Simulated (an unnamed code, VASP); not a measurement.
Two plane-wave programs on VN2

```
V N
1.0
    -2.19036    2.19036    2.32252
     2.19036   -2.19036    2.32252
     2.19036    2.19036   -2.32252
V N
2 4
Direct
  0.25000 0.25000 0.00000
  0.75000 0.75000 0.00000
  0.11426 0.61426 0.72852
  0.61426 0.88574 0.50000
  0.88574 0.38574 0.27148
  0.38574 0.11426 0.50000
```

Alike in both runs: task single point; functional PBEsol; k mesh 18 × 18 × 18; occupations gaussian, width 0.15 eV; no spin polarisation.

|  | VASP | unnamed code |
| --- | --- | --- |
| version | VASP 6.6.1 | unnamed code |
| potentials or method | VASP PAW PBE potentials, release 64 (V_sv, N) | scalar-relativistic, plane waves, PAW |
| plane-wave cutoff (eV) | 520 | 420 |
| valence electrons in the cell | 46 | 46 |

VASP gave:

```
gap on the k mesh at the Fermi level (eV)                     : none
pressure (GPa)                                                : -0.9
traceless stress, the component that is largest in VASP (GPa) : 37.55
rms of the force components (eV/Å)                            : 0.114
```

Which values does the unnamed code return?

gap on the k mesh at the Fermi level (eV): none; pressure (GPa): -1.7; traceless stress, the component that is largest in VASP (GPa): 37.81; rms of the force components (eV/Å): 0.146.

VASP's potentials were made for PBE, not for PBEsol. Atom by atom the forces differ by 0.032 eV/Å (rms over components). A gap of «none» marks a metal or a gap that the smearing closes.

How long it took:

- unnamed code: 19 s of wall time on 1 thread of an Intel Xeon 6975P-C (Granite Rapids), started by `dft run input.yaml --threads 1 --pin off --max-ram 2560MiB --backend cpu --events-out ev --progress --plain --runs-dir out`.

Each time is that of a single run on a host shared with other jobs, which can slow it. A time includes anything else that the run computed. The unnamed code was a development build.
